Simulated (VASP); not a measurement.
# LiBr (Fm-3m) in VASP: a series of runs, part 3 of 3

VASP 6.6.1. Earlier steps stand in the parts before.

## 5. Elastic constants, PBEsol

This run uses another cell than the first one, of 16.46 Å³/atom.

Contents of INCAR:

```
SYSTEM = LiBr
  PREC = Accurate
  ENCUT = 750
  EDIFF = 1E-8
  ISMEAR = 0
  SIGMA = 0.01
  LREAL = .False.
  LASPH = .True.
  NELM = 120
  ALGO = Normal
  ISIF = 3
  LWAVE = .False.
  LCHARG = .False.
  GGA = PS
  NBANDS = 12
  IBRION = 6
  NFREE = 2
  POTIM = 0.015
  NSW = 1
  GGA_COMPAT = .False.
```

Contents of KPOINTS:

```
Automatic mesh
0
Gamma
  8 8 8
  0 0 0
```

Contents of POSCAR:

```
LiBr
1.0
    0.0000000000      2.5439737187      2.5439737187
    2.5439737187      0.0000000000      2.5439737187
    2.5439737187      2.5439737187      0.0000000000
Li Br
1 1
Direct
    0.0000000000      0.0000000000      0.0000000000
    0.5000000000      0.5000000000      0.5000000000
```

Potentials or basis: VASP PAW PBE potentials, release 64 (Li_sv, Br).

Command:

```
cat potpaw_PBE.64/Li_sv/POTCAR potpaw_PBE.64/Br/POTCAR > POTCAR
mpirun -np 1 vasp_std > vasp.out
```

OUTCAR:

```text
SYSTEM = LiBr
   PREC = Accurate
   ENCUT = 750
   EDIFF = 1E-8
   ISMEAR = 0
   LREAL = .False.
   LASPH = .True.
   NELM = 120
   ISIF = 3
   GGA = PS
   IBRION = 6
   NFREE = 2
   POTIM = 0.015
   NSW = 1

 ion  position               nearest neighbor table
   1  0.000  0.000  0.000-   2 2.54   2 2.54   2 2.54   2 2.54   2 2.54   2 2.54
   2  0.500  0.500  0.500-   1 2.54   1 2.54   1 2.54   1 2.54   1 2.54   1 2.54

  LATTYP: Found a face centered cubic cell.
 ALAT       =     5.0879474374

  Lattice vectors:

 A1 = (   0.0000000000,   2.5439737187,   2.5439737187)
 A2 = (   2.5439737187,   0.0000000000,   2.5439737187)
 A3 = (   2.5439737187,   2.5439737187,   0.0000000000)

Analysis of symmetry for initial positions (statically):
=====================================================================
 Subroutine PRICEL returns:
 Original cell was already a primitive cell.

 Routine SETGRP: Setting up the symmetry group for a
 face centered cubic supercell.

 Subroutine GETGRP returns: Found 48 space group operations
 (whereof 48 operations were pure point group operations)
 out of a pool of 48 trial point group operations.

The static configuration has the point symmetry O_h .

Analysis of symmetry for dynamics (positions and initial velocities):
=====================================================================
 Subroutine PRICEL returns:
 Original cell was already a primitive cell.

 Routine SETGRP: Setting up the symmetry group for a
 face centered cubic supercell.

 Subroutine GETGRP returns: Found 48 space group operations
 (whereof 48 operations were pure point group operations)
 out of a pool of 48 trial point group operations.

The dynamic configuration has the point symmetry O_h .

 Subroutine INISYM returns: Found 48 space group operations
 (whereof 48 operations are pure point group operations),
 and found     1 'primitive' translations

----------------------------------------------------------------------------------------

                                     Primitive cell

  volume of cell :      32.9282

  direct lattice vectors                    reciprocal lattice vectors
     0.000000000  2.543973719  2.543973719    -0.196542911  0.196542911  0.196542911
     2.543973719  0.000000000  2.543973719     0.196542911 -0.196542911  0.196542911
     2.543973719  2.543973719  0.000000000     0.196542911  0.196542911 -0.196542911

  length of vectors
     3.597722135  3.597722135  3.597722135     0.340422308  0.340422308  0.340422308

  position of ions in fractional coordinates (direct lattice)
     0.000000000  0.000000000  0.000000000
     0.500000000  0.500000000  0.500000000

[... 306 lines left out ...]

 number of electron      10.0000000 magnetization

 Free energy of the ion-electron system (eV)
  ---------------------------------------------------
  ext. energy  EPLUGINS =         0.00000000
  ---------------------------------------------------
  free energy    TOTEN  =        -6.79272393 eV

  energy without entropy =       -6.79272393  energy(sigma->0) =       -6.79272393

 E-fermi :   2.2076     XC(G=0):  -9.5946

 val. band max:        2.1317440320   @ k =   0.0000   0.0000   0.0000
 cond. band min:       7.6709586390   @ k =   0.5000   0.0000   0.0000
 fundamental gap:      5.5392146071
 Fermi energy:         2.2075880879

 k-point     1 :       0.0000    0.0000    0.0000
  band No.  band energies     occupation
      1     -41.3487      2.00000
      2     -12.3101      2.00000
      3       2.1314      2.00000
      4       2.1317      2.00000
      5       2.1317      2.00000
      6       8.1349      0.00000
      7      12.6301      0.00000
      8      12.6301      0.00000
      9      12.6314      0.00000
     10      15.2594      0.00000
     11      15.2634      0.00000
     12      15.2634      0.00000
[... 331 lines left out ...]
 k-point    24 :      -0.3750    0.2500    0.1250
  band No.  band energies     occupation
      1     -41.3440      2.00000
      2     -11.3016      2.00000
      3      -1.6058      2.00000
      4       0.0889      2.00000
      5       1.1961      2.00000
      6       9.3697      0.00000
      7      10.1858      0.00000
      8      11.7823      0.00000
      9      14.0922      0.00000
     10      16.5467      0.00000
     11      17.5109      0.00000
     12      20.1695      0.00000

 [... further k-points ...]

------------------------ aborting loop because EDIFF is reached ----------------------------------------

  FORCE on cell =-STRESS in cart. coord.  units (eV):
  Direction    XX          YY          ZZ          XY          YZ          ZX
  --------------------------------------------------------------------------------------
  -------------------------------------------------------------------------------------
  Total        1.6442959      1.6405554      1.6405554     -0.0000000     -0.0000000     -0.0000000
  in kB       80.0060265     79.8240277     79.8240277     -0.0000000     -0.0000000     -0.0000000
  external PRESSURE =      79.8846939 kB  Pullay stress =       0.0000000 kB
[... 17 lines left out ...]
  FREE ENERGIE OF THE ION-ELECTRON SYSTEM (eV)
  ---------------------------------------------------
  free  energy   TOTEN  =        -6.7927239269 eV

  energy  without entropy=       -6.7927239269  energy(sigma->0) =       -6.79272393

 INTERNAL STRAIN TENSORS FROM STRAINED CELLS
 ============================================

 INTERNAL STRAIN TENSOR FOR ION    1 for displacements in x,y,z  (eV/Angst):
          X           Y           Z          XY          YZ          ZX
  --------------------------------------------------------------------------------
  x    -0.00000     0.00000    -0.00000     0.00000     0.00000     0.00000
  y    -0.00000    -0.00000    -0.00000    -0.00000     0.00000    -0.00000
  z    -0.00000     0.00000     0.00000     0.00000    -0.00000     0.00000

 INTERNAL STRAIN TENSORS FROM DISPLACED ATOMS
 ============================================

 INTERNAL STRAIN TENSOR FOR ION    1 for displacements in x,y,z  (eV/Angst):
          X           Y           Z          XY          YZ          ZX
  --------------------------------------------------------------------------------
  x     0.00000     0.00000     0.00000     0.00000     0.00000     0.00000
  y     0.00000     0.00000     0.00000     0.00000     0.00000     0.00000
  z     0.00000     0.00000     0.00000     0.00000     0.00000     0.00000

 INTERNAL STRAIN TENSOR FOR ION    2 for displacements in x,y,z  (eV/Angst):
          X           Y           Z          XY          YZ          ZX
  --------------------------------------------------------------------------------
  x     0.00000     0.00000     0.00000     0.00000     0.00000     0.00000
  y     0.00000     0.00000     0.00000     0.00000     0.00000     0.00000
  z     0.00000     0.00000     0.00000     0.00000     0.00000     0.00000

 Eigenvectors and eigenvalues of the dynamical matrix
 ----------------------------------------------------

   1 f  =    8.734938 THz    54.883237 2PiTHz  291.366183 cm-1    36.124786 meV
             X         Y         Z           dx          dy          dz
      0.000000  0.000000  0.000000     0.000000    0.958936    0.000000
      2.543974  2.543974  2.543974     0.000000   -0.283622    0.000000
[... 21 lines left out ...]
   6 f/i=    0.003422 THz     0.021503 2PiTHz    0.114156 cm-1     0.014154 meV
             X         Y         Z           dx          dy          dz
      0.000000  0.000000  0.000000     0.000000    0.000000   -0.283622
      2.543974  2.543974  2.543974     0.000000    0.000000   -0.958936

--------------------------------------------------------------------------------------------------------

 ELASTIC MODULI CONTR FROM IONIC RELAXATION (kBar)
 Direction    XX          YY          ZZ          XY          YZ          ZX
 --------------------------------------------------------------------------------
 XX           0.0000      0.0000      0.0000      0.0000      0.0000      0.0000
 YY           0.0000      0.0000      0.0000      0.0000      0.0000      0.0000
 ZZ           0.0000      0.0000      0.0000      0.0000      0.0000      0.0000
 XY           0.0000      0.0000      0.0000      0.0000      0.0000      0.0000
 YZ           0.0000      0.0000      0.0000      0.0000      0.0000      0.0000
 ZX           0.0000      0.0000      0.0000      0.0000      0.0000      0.0000
 --------------------------------------------------------------------------------

 TOTAL ELASTIC MODULI (kBar)
 Direction    XX          YY          ZZ          XY          YZ          ZX
 --------------------------------------------------------------------------------
 XX        1146.5959    229.3071    229.3071      0.0000      0.0000     -0.0000
 YY         229.3071   1146.5959    229.3071      0.0000      0.0000      0.0000
 ZZ         229.3071    229.3071   1146.5959      0.0000      0.0000      0.0000
 XY           0.0000      0.0000      0.0000    291.1504      0.0000      0.0000
 YZ           0.0000      0.0000      0.0000      0.0000    291.1504      0.0000
 ZX          -0.0000      0.0000      0.0000      0.0000      0.0000    291.1504
 --------------------------------------------------------------------------------
```

stdout:

```text
POSCAR found type information on POSCAR LiBr
 POSCAR found :  2 types and       2 ions
 scaLAPACK will be used
 -----------------------------------------------------------------------------
|                                                                             |
|                                                                             |
|     You enforced a specific xc type in the INCAR file but a different       |
|     I HOPE YOU KNOW WHAT YOU ARE DOING!                                     |
|                                                                             |
[... 33 lines left out ...]
 Finite differences progress:
 bond charge predicted
 Finite differences progress:
 bond charge predicted
 Finite differences progress:
 bond charge predicted
 Finite differences progress:
 bond charge predicted
 Finite differences progress:
 bond charge predicted
 Finite differences progress:
```

Run time: 4 min. Hardware: 1 thread of Intel Xeon Platinum 8559C (Emerald Rapids), shared host; peak memory 0.31 GiB.

What came out:

```
Elastic constants C11, C12, C44                         : 123, 31, 29 GPa
Voigt bulk modulus                                      : 61 GPa
Highest phonon frequency at Γ, LO-TO splitting left out : 291 cm⁻¹
```

Phonon frequencies in cm⁻¹ (negative: imaginary):
| q point | frequencies |
| --- | --- |
| (0.000, 0.000, 0.000) | 0 0 0 291 291 291 |

Elastic tensor in Voigt notation (GPa, in the Cartesian axes of the cell as first typed):
```
123  31  31   0   0   0
 31 123  31   0   0   0
 31  31 123   0   0   0
  0   0   0  29   0   0
  0   0   0   0  29   0
  0   0   0   0   0  29
```

Clamped-ion elastic tensor (GPa):
```
123  31  31   0   0   0
 31 123  31   0   0   0
 31  31 123   0   0   0
  0   0   0  29   0   0
  0   0   0   0  29   0
  0   0   0   0   0  29
```

Pressure term: the cell is under a pressure of 8.0 GPa, the mean of the first three numbers on the first "in kB" line of OUTCAR. That line isn't among those quoted here. With IBRION = 6, VASP's tables follow a convention in which the nine constants of the upper-left block (C11, C12, …, C33) lack the cell's pressure, while stability, moduli and sound speeds follow from the slopes of stress against strain, which include it. So 8.0 GPa was added to those nine, and the others, such as C44, are unchanged. That makes C11 123 GPa in place of 115, and the Voigt bulk modulus 61 GPa in place of 54. The table in the OUTCAR excerpt is as VASP printed it.

Caveat: the cell is under stress, which shifts elastic constants; the PAW data sets were made with another functional, which shifts forces and pressure a little.

## 6. Elastic constants, PBEsol

This run uses another cell than the first one, of 18.17 Å³/atom.

Contents of INCAR:

```
SYSTEM = LiBr
PREC = Accurate
ENCUT = 750
EDIFF = 1E-8
ISMEAR = 0
SIGMA = 0.01
LREAL = .FALSE.
LASPH = .TRUE.
NELM = 120
ALGO = Normal
ISIF = 3
LWAVE = .FALSE.
LCHARG = .TRUE.
GGA = PS
NBANDS = 12
IBRION = 6
NFREE = 2
POTIM = 0.015
NSW = 1
GGA_COMPAT = .FALSE.
```

Contents of KPOINTS:

```
Automatic mesh
0
G
  8 8 8
  0 0 0
```

Contents of POSCAR:

```
LiBr
1.0
    0.0000000000      2.6289389158      2.6289389158
    2.6289389158      0.0000000000      2.6289389158
    2.6289389158      2.6289389158      0.0000000000
Li Br
1 1
Direct
    0.0000000000      0.0000000000      0.0000000000
    0.5000000000      0.5000000000      0.5000000000
```

Potentials or basis: VASP PAW PBE potentials, release 64 (Li_sv, Br).

Command:

```
cat potpaw_PBE.64/Li_sv/POTCAR potpaw_PBE.64/Br/POTCAR > POTCAR
mpirun -np 1 vasp_std > vasp.out
```

OUTCAR:

```text
SYSTEM = LiBr
   PREC = Accurate
   ENCUT = 750
   EDIFF = 1E-8
   ISMEAR = 0
   LREAL = .FALSE.
   LASPH = .TRUE.
   NELM = 120
   ISIF = 3
   GGA = PS
   IBRION = 6
   NFREE = 2
   POTIM = 0.015
   NSW = 1

 ion  position               nearest neighbor table
   1  0.000  0.000  0.000-   2 2.63   2 2.63   2 2.63   2 2.63   2 2.63   2 2.63
[... 1183 lines left out ...]
      0.000000  0.000000  0.000000    -0.958719    0.000000    0.000000
      2.628939  2.628939  2.628939     0.284355    0.000000    0.000000
[... 21 lines left out ...]
   6 f/i=    0.002583 THz     0.016227 2PiTHz    0.086145 cm-1     0.010681 meV
             X         Y         Z           dx          dy          dz
      0.000000  0.000000  0.000000     0.000000   -0.155279   -0.238215
      2.628939  2.628939  2.628939     0.000000   -0.523533   -0.803154

--------------------------------------------------------------------------------------------------------

 ELASTIC MODULI CONTR FROM IONIC RELAXATION (kBar)
 Direction    XX          YY          ZZ          XY          YZ          ZX
 --------------------------------------------------------------------------------
 XX           0.0000      0.0000      0.0000      0.0000      0.0000      0.0000
 YY           0.0000      0.0000      0.0000      0.0000      0.0000      0.0000
 ZZ           0.0000      0.0000      0.0000      0.0000      0.0000      0.0000
 XY           0.0000      0.0000      0.0000      0.0000      0.0000      0.0000
 YZ           0.0000      0.0000      0.0000      0.0000      0.0000      0.0000
 ZX           0.0000      0.0000      0.0000      0.0000      0.0000      0.0000
 --------------------------------------------------------------------------------

 TOTAL ELASTIC MODULI (kBar)
 Direction    XX          YY          ZZ          XY          YZ          ZX
 --------------------------------------------------------------------------------
 XX         775.6837    195.0993    195.0993      0.0000      0.0000      0.0000
 YY         195.0993    775.6837    195.0993     -0.0000      0.0000      0.0000
 ZZ         195.0993    195.0993    775.6837      0.0000      0.0000      0.0000
 XY           0.0000     -0.0000      0.0000    236.9370      0.0000     -0.0000
 YZ           0.0000      0.0000      0.0000      0.0000    236.9370      0.0000
 ZX           0.0000      0.0000      0.0000     -0.0000      0.0000    236.9370
 --------------------------------------------------------------------------------
```

OSZICAR:

```text
N       E                     dE             d eps       ncg     rms          rms(c)
DAV:   1     0.509349547481E+02    0.50935E+02   -0.49122E+03   696   0.990E+02
DAV:   2    -0.365105445060E+01   -0.54586E+02   -0.52606E+02   900   0.157E+02
DAV:   3    -0.683218751857E+01   -0.31811E+01   -0.31689E+01   932   0.392E+01
[... 189 lines left out ...]
DAV:   4    -0.690641171298E+01    0.15543E-04   -0.89822E-05  1624   0.560E-02    0.117E-02
DAV:   5    -0.690641308876E+01   -0.13758E-05   -0.87251E-06  1604   0.199E-02    0.624E-03
DAV:   6    -0.690641311265E+01   -0.23896E-07   -0.10406E-07  1836   0.239E-03    0.396E-03
DAV:   7    -0.690641309761E+01    0.15040E-07   -0.80008E-08  1624   0.208E-03    0.440E-04
DAV:   8    -0.690641309725E+01    0.36903E-09   -0.11286E-08  1360   0.718E-04
  17 F= -.69064131E+01 E0= -.69064131E+01  d E =-.536143E-12
```

It took 6.3 min on 1 thread of Intel Xeon Platinum 8559C (Emerald Rapids), shared host; peak memory 0.34 GiB.

Results:

```
Elastic constants C11, C12, C44                         : 81, 22, 24 GPa
Voigt bulk modulus                                      : 42 GPa
Highest phonon frequency at Γ, LO-TO splitting left out : 231 cm⁻¹
```

Phonon frequencies in cm⁻¹ (negative: imaginary):
```
              q point        frequencies
(0.000, 0.000, 0.000)  0 0 0 231 231 231
```

Elastic tensor in Voigt notation (GPa, in the Cartesian axes of the cell as first typed):
```
81 22 22  0  0  0
22 81 22  0  0  0
22 22 81  0  0  0
 0  0  0 24  0  0
 0  0  0  0 24  0
 0  0  0  0  0 24
```

Clamped-ion elastic tensor (GPa):
```
81 22 22  0  0  0
22 81 22  0  0  0
22 22 81  0  0  0
 0  0  0 24  0  0
 0  0  0  0 24  0
 0  0  0  0  0 24
```

Pressure term: here the cell is under a pressure of 3.0 GPa, so 3.0 GPa was added to the nine constants of the upper-left block (C11, C12, …, C33). That makes C11 81 GPa in place of 78, and the Voigt bulk modulus 42 GPa in place of 39. The table in the OUTCAR excerpt is as VASP printed it.

Caveat: the cell is under stress, which shifts elastic constants; the PAW data sets were made with another functional, which shifts forces and pressure a little.
